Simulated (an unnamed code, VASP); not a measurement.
**In: VASP beside the unnamed code**

```
In
1.0
     3.13616    0.00000    0.00000
    -1.56808    2.71600    0.00000
     0.00000    0.00000   10.17595
In
4
Direct
  0.00000 0.00000 0.00000
  0.00000 0.00000 0.50000
  0.33333 0.66667 0.25000
  0.66667 0.33333 0.75000
```

Alike in both runs: task single point; functional LDA; k mesh 12 × 12 × 4; occupations fermi-dirac, width 0.1 eV; no spin polarisation.

|  | VASP | unnamed code |
| --- | --- | --- |
| version | VASP 6.6.1 | unnamed code |
| potentials or method | VASP PAW LDA potentials, release 64 (In_d), cutoff 520 eV | plane waves (420 eV) with PAW, scalar-relativistic |
| valence electrons in the cell | 52 | 52 |

VASP gave:

* pressure (GPa): 8.9
* traceless stress, the component that is largest in VASP (GPa): 0.11

Question: What did the unnamed code give for the same quantities?

Answer: Pressure (GPa): 8.8; traceless stress, the component that is largest in VASP (GPa): 0.12.

LDA's correlation is that of Perdew and Zunger in VASP and of Perdew and Wang (1992) in the unnamed code.
